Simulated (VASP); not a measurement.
Set up this calculation in VASP 6.6.1, as the native input.

```yaml
Task: single point
Functional: PBE
Potentials_or_basis: VASP PAW PBE potentials, release 64 (Fe)
Cutoff: 520 eV
k_mesh: 20 × 20 × 10
Occupations: gaussian, width 0.05 eV
Spin: collinear spin, antiferromagnetic start
Starting_moments: "[2.5, -2.5] μB"
Dipole_correction: no
Further_INCAR_settings: ALGO = Normal; EDIFF = 1e-07; NBANDS = 19
```

The structure of Fe lies in POSCAR:

```
Fe
1.0
    0.0000000000      1.8202118813      1.8202118813
    3.6404237626      1.8202118813      1.8202118813
    3.6404237626      3.6404237626      0.0000000000
Fe
2
Direct
    0.0000000000      0.0000000000      0.0000000000
    0.0000000000      0.0000000000      0.5000000000
```

This isn't the form of Fe at room conditions, which is bcc.

The input as run:

INCAR

```
ALGO     = Normal         # electronic algorithm
EDIFF    = 1E-7           # SCF threshold, eV
ENCUT    = 520            # plane-wave cutoff, eV
GGA      = PE             # functional
ISIF     = 2              # what is computed and relaxed
ISMEAR   = 0              # smearing method
ISPIN    = 2              # spin polarisation
LASPH    = T              # aspherical terms in the spheres
LCHARG   = T              # write CHGCAR
LELF     = T              # ELF
LMAXMIX  = 4              # l up to which the mixer works
LORBIT   = 11             # projections on sites
LREAL    = F              # projectors in reciprocal space
LVHAR    = T            
LWAVE    = F              # write WAVECAR
MAGMOM   = 2.5 -2.5       # initial moments
NBANDS   = 19             # bands
NELM     = 150            # most SCF steps
PREC     = Accurate       # precision mode
SIGMA    = 0.05           # smearing width, eV
```

KPOINTS

```
k-points
0
Gamma
  20 20 10
```

Potentials or basis: VASP PAW PBE potentials, release 64 (Fe).

The run is started by

```console
$ cat potpaw_PBE.64/Fe/POTCAR > POTCAR
$ mpirun -np 1 vasp_std > vasp.out
```

It gave:

```yaml
Pressure: -15.5 GPa
Band_gap_on_the_k_mesh: zero (filled and empty bands overlap)
Net_moment: 0.00 μB per cell
Site_moments: Fe +2.00, -2.00 μB
Valence_electrons_inside_the_program's_atomic_spheres: Fe 7.14
```

Caveat: the stress differs along the axes, from -20 to -6 GPa; the antiferromagnetic order is the one typed at the start, and another may lie lower.

Wall time 9.3 min on 1 thread of Intel(R) Xeon(R) Platinum 8488C (Sapphire Rapids), with other jobs on the host, peak memory 0.37 GiB.
